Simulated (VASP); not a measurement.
Write the native input for VASP 6.6.1 that does the following.

| Quantity | Value |
| --- | --- |
| Task | single point |
| Functional | r2SCAN |
| Potentials or basis | VASP PAW PBE potentials, release 64 (Si, S) |
| Cutoff | 520 eV |
| k mesh | 12 × 12 × 12 |
| Occupations | gaussian, width 0.1 eV |
| Spin | no spin polarisation |
| Dipole correction | no |
| Further INCAR settings | ALGO = Normal; EDIFF = 1e-06; NBANDS = 19 |

Crystal: SiS3.

```
Si S
1.0
     4.05430    0.00000    0.00000
     0.00000    4.05430    0.00000
     0.00000    0.00000    4.05430
Si S
1 3
Direct
  0.00000 0.00000 0.00000
  0.00000 0.50000 0.50000
  0.50000 0.00000 0.50000
  0.50000 0.50000 0.00000
```

These files were run (other wordings do the same):

POSCAR

```
SiS3
1.0
    4.0542997078      0.0000000000      0.0000000000
    0.0000000000      4.0542997078      0.0000000000
    0.0000000000      0.0000000000      4.0542997078
Si S
1 3
Direct
    0.0000000000      0.0000000000      0.0000000000
    0.0000000000      0.5000000000      0.5000000000
    0.5000000000      0.0000000000      0.5000000000
    0.5000000000      0.5000000000      0.0000000000
```

INCAR.step1

```
  ALGO = Normal
  EDIFF = 1E-4
  ENCUT = 520
  GGA = PE
  ISMEAR = 0
  LASPH = True
  LCHARG = False
  LREAL = False
  LWAVE = True
  NBANDS = 19
  NELM = 60
  PREC = Accurate
  SIGMA = 0.1
```

INCAR.step2

```
  ALGO = Normal
  EDIFF = 1E-6
  ENCUT = 520
  ISIF = 2
  ISMEAR = 0
  ISTART = 1
  LASPH = True
  LCHARG = False
  LMIXTAU = True
  LREAL = False
  LWAVE = False
  METAGGA = R2SCAN
  NBANDS = 19
  NELM = 60
  PREC = Accurate
  SIGMA = 0.1
```

KPOINTS

```
k-points
0
Gamma
  12 12 12
```

Potentials or basis: VASP PAW PBE potentials, release 64 (Si, S).

Run with:

```sh
$ cat potpaw_PBE.64/Si/POTCAR potpaw_PBE.64/S/POTCAR > POTCAR
$ cp INCAR.step1 INCAR
$ mpirun -np 1 vasp_std > vasp.out
$ cp INCAR.step2 INCAR
$ mpirun -np 1 vasp_std > vasp.out
```

It gave:

| Quantity | Value |
| --- | --- |
| Pressure | -0.2 GPa |
| Band gap on the k mesh | zero (bands 11 and 12 overlap by 1.88 eV) |

Caveat: the PAW data sets were made with another functional, which shifts forces and pressure a little.

Wall time 2.6 min on 1 thread of Intel(R) Xeon(R) 6975P-C (Granite Rapids), on a shared host, peak memory 0.22 GiB.
